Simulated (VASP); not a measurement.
Crystal: Li3GeN.

```
Li Ge N
1.0
     1.75000    1.01036    5.70000
    -1.75000    1.01036    5.70000
     0.00000   -2.02073    5.70000
Li Ge N
3 1 1
Direct
  0.62700 0.62700 0.62700
  0.38300 0.38300 0.38300
  0.15300 0.15300 0.15300
  0.89500 0.89500 0.89500
  0.00000 0.00000 0.00000
```

* Program: VASP 6.6.1
* Task: relaxation of cell and atoms
* Functional: PBE
* Potentials or basis: VASP PAW PBE potentials, release 64 (Li_sv, Ge_d, N)
* Cutoff: 600 eV
* k mesh: 5 × 5 × 5
* Occupations: gaussian, width 0.2 eV
* Spin: no spin polarisation

At the start: pressure 7.8 GPa; volume 12.09 Å³/atom.

Task: Where does the relaxation end?

Result: Over 13 steps the energy falls by 187.0 meV/atom and the volume is 12.51 Å³/atom (+3.4 %); space group R3m (No. 160, to 0.1 Å) before and after.

Step by step:
| step | energy change (eV) | largest force (eV/Å) | pressure (GPa) | volume (Å³) |
| --- | --- | --- | --- | --- |
| 1 | 0.0000 | 1.6671 | 7.76 | 60.47 |
| 2 | -0.2719 | 1.5301 | -1.50 | 65.74 |
| 3 | -0.2747 | 1.3449 | -0.86 | 65.16 |
| 4 | -0.5532 | 0.7499 | -2.30 | 67.45 |
| 5 | -0.6755 | 1.5547 | -3.14 | 71.14 |
| 6 | -0.8227 | 0.1731 | -4.26 | 70.27 |
| 7 | -0.8235 | 0.2317 | -4.30 | 70.20 |
| 8 | -0.9008 | 0.4560 | -0.61 | 65.16 |
| 9 | -0.9010 | 0.5073 | -0.23 | 64.83 |
| 10 | -0.9261 | 0.5132 | -0.06 | 62.77 |
| 11 | -0.9271 | 0.4170 | -0.14 | 63.10 |
| 12 | -0.9347 | 0.0894 | 0.58 | 62.43 |
| 13 | -0.9349 | 0.0290 | 0.50 | 62.53 |

Final structure:
```
Li Ge N
1.0
     1.84257    1.06381    5.31676
    -1.84257    1.06381    5.31676
     0.00000   -2.12761    5.31676
Li Ge N
3 1 1
Direct
  0.65393 0.65393 0.65393
  0.36472 0.36472 0.36472
  0.13290 0.13290 0.13290
  0.89347 0.89347 0.89347
  0.01298 0.01298 0.01298
```

Caveat: the k points lie up to 0.40 Å⁻¹ apart in the final cell, too coarse for converged energies and pressures of a metal; the cutoff is under 1.25 times the usual one of these potentials, so pressure, stress and relaxed cells hold a basis-set (Pulay) error.

The PBE cell relaxation behind this (5 atoms in its input) took 4.3 min of wall time on one MPI rank of Intel Xeon 6975P-C (Granite Rapids). Command: `mpirun -np 1 vasp_std > vasp.out`. The host was shared, so the time is rough.
